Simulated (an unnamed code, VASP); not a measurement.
# Si2W: VASP beside the unnamed code

```
Si W
1.0
    -1.62184    1.62184    3.29867
     1.62184   -1.62184    3.29867
     1.62184    1.62184   -3.29867
Si W
2 1
Direct
  0.33466 0.33466 0.00000
  0.66534 0.66534 0.00000
  0.00000 0.00000 0.00000
```

Alike in both runs: task single point; functional LDA; k mesh 20 × 20 × 20; occupations gaussian, width 0.15 eV; no spin polarisation.

|  | VASP | unnamed code |
| --- | --- | --- |
| version | VASP 6.6.1 | unnamed code |
| potentials or method | VASP PAW LDA potentials, release 64 (Si, W_sv), cutoff 520 eV | scalar-relativistic, plane waves, PAW |
| valence electrons in the cell | 22 | 22 |

|  | VASP | unnamed code | unnamed code less VASP |
| --- | --- | --- | --- |
| gap on the k mesh at the Fermi level (eV) | none | none | - |
| rms of the force components (eV/Å) | 0.327 | 0.315 | -0.0121 |

LDA's correlation is that of Perdew and Zunger in VASP and of Perdew and Wang (1992) in the unnamed code. Atom by atom the forces differ by 0.012 eV/Å (rms over components). A gap of «none» marks a metal or a gap that the smearing closes.

Neither program's run includes spin-orbit coupling.

Run times:

- unnamed code: 18 s of wall time on 2 threads of an Arm Neoverse N1, started by `dft run input.yaml --threads 2 --pin off --max-ram 4096MiB --backend cpu --events-out ev --progress --plain --runs-dir out`.

Each time is that of a single run on a shared host, so it is rough. A time includes anything else that the run computed. The unnamed code was a development build.
